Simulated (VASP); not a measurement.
# CoW3 (P1) in VASP: single point with PBE

Aim: the single point of CoW3 with PBE.

Everything below comes from runs of VASP 6.6.1. Logs are shortened: lines on timing, memory, paths and dates and some standing lists are left out, and cuts for length are marked.

## 1. The cell of the first run

The typed cell holds 4 atoms: a = 3.720 Å, b = 3.838 Å, c = 3.851 Å, α = 89.30°, β = 96.01°, γ = 88.27°.

## 2. Single point, PBE (atoms moved at random and the cell strained at random)

INCAR

```
SYSTEM = CoW3
  PREC = Accurate
  ENCUT = 520
  EDIFF = 1E-6
  ISMEAR = 0
  SIGMA = 0.15
  LREAL = .False.
  LASPH = .True.
  NELM = 100
  ALGO = Fast
  ISIF = 2
  LWAVE = .False.
  LCHARG = .False.
  GGA = PE
  NBANDS = 34
```

KPOINTS

```
regular mesh
0
Gamma
  12 12 12
  0 0 0
```

POSCAR

```
CoW3
1.0
    3.7145590667      0.0578075900     -0.1985612102
    0.0578075900      3.8376598083      0.0249187632
   -0.1985612102      0.0249187632      3.8460865483
Co W
1 3
Direct
    0.0155314535      0.0002834707      0.0044573368
   -0.0187204177      0.5010102567      0.4953998296
    0.4908203425     -0.0127984239      0.5218868103
    0.5123686218      0.5115046965     -0.0217439768
```

Potentials or basis: VASP PAW PBE potentials, release 64 (Co, W_sv).

On the command line:

```
> cat potpaw_PBE.64/Co/POTCAR potpaw_PBE.64/W_sv/POTCAR > POTCAR
> mpirun -np 1 vasp_std > vasp.out
```

OUTCAR:

```text
SYSTEM = CoW3
   PREC = Accurate
   ENCUT = 520
   EDIFF = 1E-6
   ISMEAR = 0
   LREAL = .False.
   LASPH = .True.
   NELM = 100
   ISIF = 2
   GGA = PE

 ion  position               nearest neighbor table
   1  0.016  0.000  0.004-   3 2.52   3 2.55   4 2.60   4 2.66   4 2.69   2 2.69   3 2.70   2 2.72
                             2 2.72   4 2.74   2 2.75   3 2.93
   2  0.981  0.501  0.495-   4 2.51   4 2.57   3 2.58   4 2.68   3 2.69   1 2.69   3 2.70   1 2.72
                             1 2.72   3 2.74   1 2.75   4 2.95
   3  0.491  0.987  0.522-   4 2.51   1 2.52   1 2.55   2 2.58   4 2.69   2 2.69   2 2.70   1 2.70
                             2 2.74   4 2.80   4 2.90   1 2.93
   4  0.512  0.512  0.978-   2 2.51   3 2.51   2 2.57   1 2.60   1 2.66   2 2.68   1 2.69   3 2.69
                             1 2.74   3 2.80   3 2.90   2 2.95

  LATTYP: Found a triclinic cell.
 ALAT       =     5.0669049398
 B/A-ratio  =     0.7600871422
 C/A-ratio  =     0.7574991253
 COS(alpha) =     0.0121764313
 COS(beta)  =     0.0314494580
 COS(gamma) =     0.6832294259

  Lattice vectors:

 A1 = (  -3.5159978565,  -0.0827263532,  -3.6475253381)
 A2 = (   0.1985612102,  -0.0249187632,  -3.8460865483)
 A3 = (  -0.0578075900,  -3.8376598083,  -0.0249187632)

Analysis of symmetry for initial positions (statically):
=====================================================================
 Subroutine PRICEL returns:
 Original cell was already a primitive cell.

 Routine SETGRP: Setting up the symmetry group for a
 triclinic supercell.

 Subroutine GETGRP returns: Found  1 space group operations
 (whereof  1 operations were pure point group operations)
 out of a pool of  2 trial point group operations.

The static configuration has the point symmetry C_1 .

Analysis of symmetry for dynamics (positions and initial velocities):
=====================================================================
 Subroutine PRICEL returns:
 Original cell was already a primitive cell.

 Routine SETGRP: Setting up the symmetry group for a
 triclinic supercell.

 Subroutine GETGRP returns: Found  1 space group operations
 (whereof  1 operations were pure point group operations)
 out of a pool of  2 trial point group operations.

The dynamic configuration has the point symmetry C_1 .

 Subroutine INISYM returns: Found  1 space group operations
 (whereof  1 operations are pure point group operations),
 and found     1 'primitive' translations

----------------------------------------------------------------------------------------

[... 99 lines left out ...]
   NSW    =      0    number of steps for IOM
   IBRION =     -1    ionic relax: 0-MD 1-quasi-New 2-CG
   NFREE  =      0    steps in history (QN), initial steepest desc. (CG)
   ISIF   =      2    stress and relaxation
   ISYM   =      2    0-nonsym 1-usesym 2-fastsym
   POTIM  = 0.5000    time-step for ionic-motion
   TEBEG  =    0.0;   TEEND  =   0.0 temperature during run
   PSTRESS=    0.0 pullay stress
   NELECT =      51.0000    total number of electrons
   NUPDOWN=      -1.0000    fix difference up-down
   EMIN   =  10.00;   EMAX   =-10.00  energy-range for DOS
   EFERMI =   0.00;   METHOD = LEGACY
   ISMEAR =     0;   SIGMA  =   0.15  broadening in eV -4-tet -1-fermi 0-gaus
   EFERMI_NEDOS =   21; number of points for ismear=-14 and -15
   IALGO  =     68    algorithm
   IMIX   =      4    mixing-type and parameters
     AMIX     =   0.40;   BMIX     =  1.00
     AMIX_MAG =   1.60;   BMIX_MAG =  1.00
  volume/ion in A,a.u.               =      13.66        92.22
  Fermi-wavevector in a.u.,A,eV,Ry     =   1.599714  3.023021 34.818463  2.559085
  Thomas-Fermi vector in A             =   2.696963
   LORBIT       =      0    0 simple, 1 ext, 2 COOP (PROOUT), +10 PAW based schemes
   GGA     = PE    functional components
   LHFCALC =     F    Hartree Fock is set to
   AEXX    =    0.0000 exact exchange contribution
   IVDW    =     0    specifies the selected vdW correction
   LEPSILON=     F    determine dielectric tensor
   LRPA    =     F    only Hartree local field effects (RPA)
 non-spin polarized calculation
 RMM-DIIS sequential band-by-band and
 Gauss-broadening in eV      SIGMA  =   0.15
  energy-cutoff  :      520.00
  volume of cell :       54.66
 maximum number of plane-waves:      1491
   NGX = 13   NGY = 15   NGZ = 15

 number of electron      51.0000003 magnetization

 Free energy of the ion-electron system (eV)
  ---------------------------------------------------
  ext. energy  EPLUGINS =         0.00000000
  ---------------------------------------------------
  free energy    TOTEN  =       -43.80707863 eV

  energy without entropy =      -43.75654853  energy(sigma->0) =      -43.78181358

 E-fermi :  11.8033     XC(G=0): -13.9458

 val. band max:       11.8024056605   @ k =   0.0833   0.1667   0.3333
 cond. band min:      11.8036067039   @ k =   0.5000  -0.0000   0.0833
 fundamental gap:      0.0012010434
 Fermi energy:        11.8032802816

 k-point     1 :       0.0000    0.0000    0.0000
  band No.  band energies     occupation
      1     -61.8510      2.00000
      2     -61.6151      2.00000
      3     -61.5500      2.00000
      4     -27.0135      2.00000
      5     -26.8143      2.00000
      6     -26.5155      2.00000
[... 877 lines left out ...]
     33      16.5312      0.00000
     34      17.5693      0.00000

 [... further k-points ...]

------------------------ aborting loop because EDIFF is reached ----------------------------------------

  FORCE on cell =-STRESS in cart. coord.  units (eV):
  Direction    XX          YY          ZZ          XY          YZ          ZX
  --------------------------------------------------------------------------------------
  -------------------------------------------------------------------------------------
  Total       11.3798455     11.0818575     11.7742235     -1.4900180     -0.7521157      5.4508010
  in kB      333.5641009    324.8295300    345.1240446    -43.6751545    -22.0458881    159.7729543
  external PRESSURE =     334.5058918 kB  Pullay stress =       0.0000000 kB

 VOLUME and BASIS-vectors are now :
 -----------------------------------------------------------------------------
  energy-cutoff  :      520.00
  volume of cell :       54.66
      direct lattice vectors                 reciprocal lattice vectors
     3.714559067  0.057807590 -0.198561210     0.270022289 -0.004158103  0.013967332
     0.057807590  3.837659808  0.024918763    -0.004158103  0.260650462 -0.001903422
    -0.198561210  0.024918763  3.846086548     0.013967332 -0.001903422  0.260737971

 POSITION                                       TOTAL-FORCE (eV/Angst)
 -----------------------------------------------------------------------------------
      0.05682      0.00210      0.01407        -0.200513      0.282807      0.182703
      3.57562      1.99178      1.72299         1.271330     -0.687967     -0.315932
      1.77662      3.82992      1.93436         0.160120      1.730242     -2.072922
      1.73855      2.01698      3.67347        -1.230937     -1.325082      2.206150
 -----------------------------------------------------------------------------------
    total drift:                               -0.000073     -0.000041     -0.000132

  FREE ENERGIE OF THE ION-ELECTRON SYSTEM (eV)
  ---------------------------------------------------
  free  energy   TOTEN  =       -43.8070786320 eV

  energy  without entropy=      -43.7565485336  energy(sigma->0) =      -43.78181358
```

OSZICAR:

```text
N       E                     dE             d eps       ncg     rms          rms(c)
DAV:   1     0.604217099198E+03    0.60422E+03   -0.27758E+04 59584   0.182E+03
DAV:   2    -0.114720892940E+02   -0.61569E+03   -0.59721E+03 61098   0.548E+02
DAV:   3    -0.459910599248E+02   -0.34519E+02   -0.32332E+02 66802   0.131E+02
DAV:   4    -0.472424310789E+02   -0.12514E+01   -0.12201E+01 73098   0.235E+01
DAV:   5    -0.472709056597E+02   -0.28475E-01   -0.28424E-01 73312   0.361E+00    0.451E+01
RMM:   6    -0.635712463032E+02   -0.16300E+02   -0.68934E+01 70344   0.521E+01    0.485E+01
RMM:   7    -0.440021832515E+02    0.19569E+02   -0.23276E+01 59502   0.348E+01    0.166E+01
RMM:   8    -0.447884433474E+02   -0.78626E+00   -0.47539E+00 65052   0.118E+01    0.133E+01
RMM:   9    -0.441335129027E+02    0.65493E+00   -0.20060E+00 70351   0.115E+01    0.697E+00
RMM:  10    -0.438187844099E+02    0.31473E+00   -0.23159E-01 68662   0.318E+00    0.264E+00
RMM:  11    -0.438192546891E+02   -0.47028E-03   -0.83423E-02 84420   0.105E+00    0.165E+00
RMM:  12    -0.438071186087E+02    0.12136E-01   -0.16686E-02 77926   0.757E-01    0.417E-01
RMM:  13    -0.438070026673E+02    0.11594E-03   -0.68600E-03 81909   0.316E-01    0.174E-01
RMM:  14    -0.438072770182E+02   -0.27435E-03   -0.92123E-04 90839   0.170E-01    0.208E-01
RMM:  15    -0.438070670126E+02    0.21001E-03   -0.38871E-04 73553   0.124E-01    0.232E-02
RMM:  16    -0.438070769789E+02   -0.99662E-05   -0.12246E-04 82882   0.449E-02    0.185E-02
RMM:  17    -0.438070782530E+02   -0.12741E-05   -0.19791E-05 74657   0.221E-02    0.559E-03
RMM:  18    -0.438070786320E+02   -0.37900E-06   -0.43155E-06 57259   0.114E-02
   1 F= -.43807079E+02 E0= -.43781814E+02  d E =-.505301E-01
```

Run time: 28 min. Hardware: 1 thread of Oxide Virtual Turin-like, shared host; peak memory 1.2 GiB.

Results:

```
Free energy            : -43.8071 eV
Pressure               : 33.5 GPa
Largest force          : 2.853 eV/Å
Band gap on the k mesh : zero (an odd number of electrons rules out a gap without spin polarisation)
```

Forces in eV/Å, atoms in the order of the input:
```
Co  -0.201  0.283  0.183
W    1.271 -0.688 -0.316
W    0.160  1.730 -2.073
W   -1.231 -1.325  2.206
```

Caveat: the cell differs from its parent crystal (atoms moved at random and the cell strained at random); the cell stands under pressure; spin-orbit coupling is left out, which moves the levels of the heavy elements; the run has no spin polarisation; forces of over 1 eV/Å act on the atoms, so gaps and moduli don't describe the material at rest. Spin polarisation is off, so any magnetic state and its effect on volume and gap are missing.
